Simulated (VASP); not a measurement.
A run of VASP 6.6.1 is set up as follows.

File INCAR:

```
SYSTEM = C
ALGO = Normal
EDIFF = 1E-8
ENCUT = 520
GGA_COMPAT = .FALSE.
ISIF = 2
ISMEAR = -1
LASPH = .TRUE.
LCHARG = .FALSE.
LEFG = .TRUE.
LREAL = .FALSE.
LWAVE = .FALSE.
NBANDS = 11
NELM = 120
PREC = Accurate
SIGMA = 0.03
```

KPOINTS

```
k-points
0
G
  16 16 16
  0 0 0
```

POSCAR

```
C
1.0
    0.0000000000      1.7952109402      1.7952109402
    1.7952109402      0.0000000000      1.7952109402
    1.7952109402      1.7952109402      0.0000000000
C
2
Direct
    0.5000000000      0.5000000000      0.5000000000
    0.7500000000      0.7500000000      0.7500000000
```

Potentials or basis: VASP PAW LDA potentials, release 64 (C).

Launch:

```bash
$ cat potpaw_LDA.64/C/POTCAR > POTCAR
$ mpirun -np 1 vasp_std > vasp.out
```

**Question.** Predict the band gap on the k mesh.

**Answer.** 4.05 eV (least direct gap 5.49 eV).

**Question.** What does it give for the pressure?

**Answer.** -19.7 GPa.

Caveat: the cell stands under tension. A k mesh can miss the band edges.

Timing: a run of the VASP calculation behind this (2 atoms in its input) took 10 s (wall time) on one MPI rank of Intel Xeon 8481C. The host was shared with other jobs.
